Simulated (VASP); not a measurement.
# Pb (P6_3/mmc) in VASP: single point with PBE

Aim: the single point of Pb with PBE.

All numbers are computed with VASP 6.6.1; they aren't measurements. Logs are shortened: lines on timing, memory, paths and dates and some standing lists are left out, and cuts for length are marked.

## (1) The cell of the first run

Symmetry: P6_3/mmc, No. 194, hexagonal system. Conventional cell: a = 5.447 Å, b = 5.447 Å, c = 6.236 Å, α = 90.00°, β = 90.00°, γ = 120.00°. Within 4.1 Å of Pb (site symmetry -6m2) lie 5 Pb at 3.12 to 3.14 Å. Pb (site symmetry -6m2) has 3 Pb at 3.14 Å within 4.1 Å.

This isn't the form of Pb at room conditions, which is fcc.

## (2) Single point, PBE

Contents of INCAR:

```
PREC = Accurate ; ENCUT = 520
EDIFF = 1E-6 ; ISMEAR = 0
SIGMA = 0.1 ; LREAL = F
LASPH = T ; NELM = 60
ALGO = Fast ; ISIF = 2
LWAVE = F ; LCHARG = T
GGA = PE ; LELF = T
LVHAR = T ; NBANDS = 36
```

Contents of KPOINTS:

```
Automatic mesh
0
Gamma
  12 12 8
```

Contents of POSCAR:

```
Pb
1.0
    5.4469869761      0.0000000000      0.0000000000
   -2.7234934881      4.7172290954      0.0000000000
    0.0000000000      0.0000000000      6.2362949616
Pb
4
Direct
    0.0000000000      0.0000000000      0.2500000000
    0.0000000000      0.0000000000      0.7500000000
    0.3333333333      0.6666666667      0.2500000000
    0.6666666667      0.3333333333      0.7500000000
```

Potentials or basis: VASP PAW PBE potentials, release 64 (Pb_d).

Run with:

```bash
$ cat potpaw_PBE.64/Pb_d/POTCAR > POTCAR
$ mpirun -np 1 vasp_std > vasp.out
```

OUTCAR:

```text
PREC = Accurate
   ENCUT = 520
   EDIFF = 1E-6
   ISMEAR = 0
   LREAL = F
   LASPH = T
   NELM = 60
   ISIF = 2
   GGA = PE

 ion  position               nearest neighbor table
   1  0.000  0.000  0.250-   2 3.12   2 3.12   3 3.14   3 3.14   3 3.14
   2  0.000  0.000  0.750-   1 3.12   1 3.12   4 3.14   4 3.14   4 3.14
   3  0.333  0.667  0.250-   1 3.14   1 3.14   1 3.14
   4  0.667  0.333  0.750-   2 3.14   2 3.14   2 3.14

  LATTYP: Found a hexagonal cell.
 ALAT       =     5.4469869761
 C/A-ratio  =     1.1449072651

  Lattice vectors:

 A1 = (   5.4469869761,   0.0000000000,   0.0000000000)
 A2 = (  -2.7234934881,   4.7172290954,   0.0000000000)
 A3 = (   0.0000000000,   0.0000000000,   6.2362949616)

Analysis of symmetry for initial positions (statically):
=====================================================================
 Subroutine PRICEL returns:
 Original cell was already a primitive cell.

 Routine SETGRP: Setting up the symmetry group for a
 hexagonal supercell.

 Subroutine GETGRP returns: Found 24 space group operations
 (whereof 12 operations were pure point group operations)
 out of a pool of 24 trial point group operations.

The static configuration has the point symmetry D_3d.
 The point group associated with its full space group is D_6h.

Analysis of symmetry for dynamics (positions and initial velocities):
=====================================================================
 Subroutine PRICEL returns:
 Original cell was already a primitive cell.

 Routine SETGRP: Setting up the symmetry group for a
 hexagonal supercell.

 Subroutine GETGRP returns: Found 24 space group operations
 (whereof 12 operations were pure point group operations)
 out of a pool of 24 trial point group operations.

The dynamic configuration has the point symmetry D_3d.
 The point group associated with its full space group is D_6h.

 Subroutine INISYM returns: Found 24 space group operations
 (whereof 12 operations are pure point group operations),
 and found     1 'primitive' translations

----------------------------------------------------------------------------------------

                                     Primitive cell

  volume of cell :     160.2396

  direct lattice vectors                    reciprocal lattice vectors
     5.446986976  0.000000000  0.000000000     0.183587735  0.105994428  0.000000000
    -2.723493488  4.717229095  0.000000000     0.000000000  0.211988856  0.000000000
[... 91 lines left out ...]
   EDIFFG = 0.1E-04   stopping-criterion for IOM
   NSW    =      0    number of steps for IOM
   IBRION =     -1    ionic relax: 0-MD 1-quasi-New 2-CG
   NFREE  =      0    steps in history (QN), initial steepest desc. (CG)
   ISIF   =      2    stress and relaxation
   ISYM   =      2    0-nonsym 1-usesym 2-fastsym
   POTIM  = 0.5000    time-step for ionic-motion
   TEBEG  =    0.0;   TEEND  =   0.0 temperature during run
   PSTRESS=    0.0 pullay stress
   NELECT =      56.0000    total number of electrons
   NUPDOWN=      -1.0000    fix difference up-down
   EMIN   =  10.00;   EMAX   =-10.00  energy-range for DOS
   EFERMI =   0.00;   METHOD = LEGACY
   ISMEAR =     0;   SIGMA  =   0.10  broadening in eV -4-tet -1-fermi 0-gaus
   EFERMI_NEDOS =   21; number of points for ismear=-14 and -15
   IALGO  =     68    algorithm
   IMIX   =      4    mixing-type and parameters
     AMIX     =   0.40;   BMIX     =  1.00
     AMIX_MAG =   1.60;   BMIX_MAG =  1.00
  volume/ion in A,a.u.               =      40.06       270.34
  Fermi-wavevector in a.u.,A,eV,Ry     =   1.153137  2.179113 18.092002  1.329725
  Thomas-Fermi vector in A             =   2.289783
   LORBIT       =      0    0 simple, 1 ext, 2 COOP (PROOUT), +10 PAW based schemes
   GGA     = PE    functional components
   LHFCALC =     F    Hartree Fock is set to
   AEXX    =    0.0000 exact exchange contribution
   IVDW    =     0    specifies the selected vdW correction
   LEPSILON=     F    determine dielectric tensor
   LRPA    =     F    only Hartree local field effects (RPA)
 non-spin polarized calculation
 RMM-DIIS sequential band-by-band and
 Gauss-broadening in eV      SIGMA  =   0.10
  energy-cutoff  :      520.00
  volume of cell :      160.24
 maximum number of plane-waves:      4353
 NGX is ok and might be reduce to    42
   NGX = 21   NGY = 21   NGZ = 23

 number of electron      55.9999993 magnetization

 Free energy of the ion-electron system (eV)
  ---------------------------------------------------
  ext. energy  EPLUGINS =         0.00000000
  ---------------------------------------------------
  free energy    TOTEN  =       -12.81661132 eV

  energy without entropy =      -12.79781331  energy(sigma->0) =      -12.80721231

 E-fermi :   4.4799     XC(G=0):  -8.7139

 val. band max:        4.4772072973   @ k =   0.2500   0.1667   0.1250
 cond. band min:       4.4818075456   @ k =   0.3333   0.1667   0.5000
 fundamental gap:      0.0046002483
 Fermi energy:         4.4798712848

 k-point     1 :       0.0000    0.0000    0.0000
  band No.  band energies     occupation
      1     -12.8339      2.00000
      2     -12.6131      2.00000
      3     -12.5919      2.00000
      4     -12.5919      2.00000
      5     -12.5432      2.00000
      6     -12.5432      2.00000
[... 925 lines left out ...]
     35       9.8792      0.00000
     36      10.0108      0.00000

 [... further k-points ...]

------------------------ aborting loop because EDIFF is reached ----------------------------------------

  FORCE on cell =-STRESS in cart. coord.  units (eV):
  Direction    XX          YY          ZZ          XY          YZ          ZX
  --------------------------------------------------------------------------------------
  -------------------------------------------------------------------------------------
  Total       -0.0386967     -0.0386967     -0.0221955      0.0000000     -0.0000000      0.0000000
  in kB       -0.3869144     -0.3869144     -0.2219245      0.0000000     -0.0000000      0.0000000
  external PRESSURE =      -0.3319178 kB  Pullay stress =       0.0000000 kB

 VOLUME and BASIS-vectors are now :
 -----------------------------------------------------------------------------
  energy-cutoff  :      520.00
  volume of cell :      160.24
      direct lattice vectors                 reciprocal lattice vectors
     5.446986976  0.000000000  0.000000000     0.183587735  0.105994428  0.000000000
    -2.723493488  4.717229095  0.000000000     0.000000000  0.211988856  0.000000000
     0.000000000  0.000000000  6.236294962     0.000000000  0.000000000  0.160351620

 POSITION                                       TOTAL-FORCE (eV/Angst)
 -----------------------------------------------------------------------------------
      0.00000      0.00000      1.55907        -0.000000      0.000000     -0.000000
      0.00000      0.00000      4.67722        -0.000000     -0.000000     -0.000000
     -0.00000      3.14482      1.55907        -0.000000      0.000000      0.000000
      2.72349      1.57241      4.67722         0.000000      0.000000     -0.000000
 -----------------------------------------------------------------------------------
    total drift:                                0.000000      0.000000     -0.000000

  FREE ENERGIE OF THE ION-ELECTRON SYSTEM (eV)
  ---------------------------------------------------
  free  energy   TOTEN  =       -12.8166113210 eV

  energy  without entropy=      -12.7978133082  energy(sigma->0) =      -12.80721231
```

OSZICAR:

```text
N       E                     dE             d eps       ncg     rms          rms(c)
DAV:   1     0.665711101452E+03    0.66571E+03   -0.27073E+04  6840   0.173E+03
DAV:   2     0.503628203287E+02   -0.61535E+03   -0.60586E+03  6856   0.474E+02
DAV:   3    -0.101374966228E+02   -0.60500E+02   -0.59742E+02  8284   0.190E+02
DAV:   4    -0.128018550237E+02   -0.26644E+01   -0.26551E+01  7932   0.473E+01
DAV:   5    -0.129159121683E+02   -0.11406E+00   -0.11404E+00  8540   0.864E+00    0.165E+00
RMM:   6    -0.128327780848E+02    0.83134E-01   -0.80835E-02  7440   0.234E+00    0.886E-01
RMM:   7    -0.128144899230E+02    0.18288E-01   -0.64226E-02  8195   0.208E+00    0.268E-01
RMM:   8    -0.128159299085E+02   -0.14400E-02   -0.24691E-02  9773   0.129E+00    0.102E-01
RMM:   9    -0.128165145654E+02   -0.58466E-03   -0.46799E-03 10492   0.549E-01    0.421E-02
RMM:  10    -0.128166015887E+02   -0.87023E-04   -0.65193E-04 10516   0.176E-01    0.171E-02
RMM:  11    -0.128166120728E+02   -0.10484E-04   -0.10827E-04  9868   0.671E-02    0.394E-03
RMM:  12    -0.128166118776E+02    0.19525E-06   -0.15762E-05  8768   0.275E-02    0.162E-03
RMM:  13    -0.128166113210E+02    0.55653E-06   -0.28893E-06  5044   0.140E-02
   1 F= -.12816611E+02 E0= -.12807212E+02  d E =-.187980E-01
```

Run time: 11 min. Hardware: 1 thread of Intel Xeon 8259CL, shared host; peak memory 0.54 GiB.

Results:

```yaml
Free_energy: -12.8166 eV
Pressure: 0.0 GPa
Band_gap_on_the_k_mesh: zero (bands 28 and 29 overlap by 2.15 eV)
```

Levels at points of the mesh, in eV from the Fermi level:
```csv
k point,band 25,band 26,band 27,band 28,band 29,band 30,band 31,band 32
"(0.00, 0.00, 0.00)",-3.38,-1.52,-1.52,-0.46,-0.46,1.25,2.50,2.57
"(0.50, 0.00, 0.00)",-2.65,-2.52,-0.40,-0.31,-0.22,-0.22,1.30,4.24
"(0.00, 0.00, 0.50)",-0.87,-0.87,-0.87,-0.87,-0.23,-0.23,2.26,2.26
"(0.50, 0.00, 0.50)",-1.74,-1.74,-1.31,-1.31,1.49,1.49,2.67,2.67
```

Caveat: spin-orbit coupling is left out, which moves the levels of the heavy elements.
